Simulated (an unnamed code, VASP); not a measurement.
Two plane-wave programs on Hg

INCAR

```
SYSTEM = Hg
  PREC = Accurate
  ENCUT = 520
  EDIFF = 1E-6
  ISMEAR = 0
  SIGMA = 0.05
  LREAL = .False.
  LASPH = .True.
  NELM = 150
  ALGO = Normal
  ISIF = 2
  LWAVE = .False.
  LCHARG = .False.
  MAGMOM = 0 0 0
  LORBIT = 11
  LSORBIT = .True.
  GGA_COMPAT = .False.
  LORBMOM = .True.
  GGA = PE
  NBANDS = 23
```

The input KPOINTS:

```
Automatic mesh
0
Gamma
  16 16 16
  0 0 0
```

POSCAR

```
Hg
1.0
   -1.9288830719      1.9288830719      1.9288830719
    1.9288830719     -1.9288830719      1.9288830719
    1.9288830719      1.9288830719     -1.9288830719
Hg
1
Direct
    0.0000000000      0.0000000000      0.0000000000
```

Input for the unnamed code:

```yaml
crystal:
  lattice:
    - [-1.9288830719, 1.9288830719, 1.9288830719]
    - [1.9288830719, -1.9288830719, 1.9288830719]
    - [1.9288830719, 1.9288830719, -1.9288830719]
  atoms:
    - { symbol: Hg, position: [0.0, 0.0, 0.0] }
basis:
  ecutwfc: 420
  ecutrho_ratio: 4
kpoints:
  mp_grid: { grid: [16, 16, 16] }
hamiltonian:
  xc: pbe
scf:
  occupations: { method: gaussian, width: 0.05 }
output:
  forces: true
  stress: true
  eigenvalues: true
  populations: true
magnetization:
  noncollinear: true
  spin_orbit: true
```

Alike in both runs: task single point; functional PBE; k mesh 16 × 16 × 16; occupations gaussian, width 0.05 eV; non-collinear spin, spin-orbit coupling.

|  | VASP | unnamed code |
| --- | --- | --- |
| version | VASP 6.6.1 | unnamed code |
| potentials or method | VASP PAW PBE potentials, release 64 (Hg) | plane waves, PAW |
| plane-wave cutoff (eV) | 520 | 420 |
| valence electrons in the cell | 12 | 20 |

The unnamed code gave:

| Quantity | Value |
| --- | --- |
| pressure (GPa) | -0.7 |

Estimate VASP's values.

pressure (GPa): -0.3.

With one functional, cell and mesh, what is left measures potentials, basis and numerics. VASP's potentials hold 12 valence electrons a cell and the unnamed code's 20, so a difference there can come from the potentials and not from the codes.
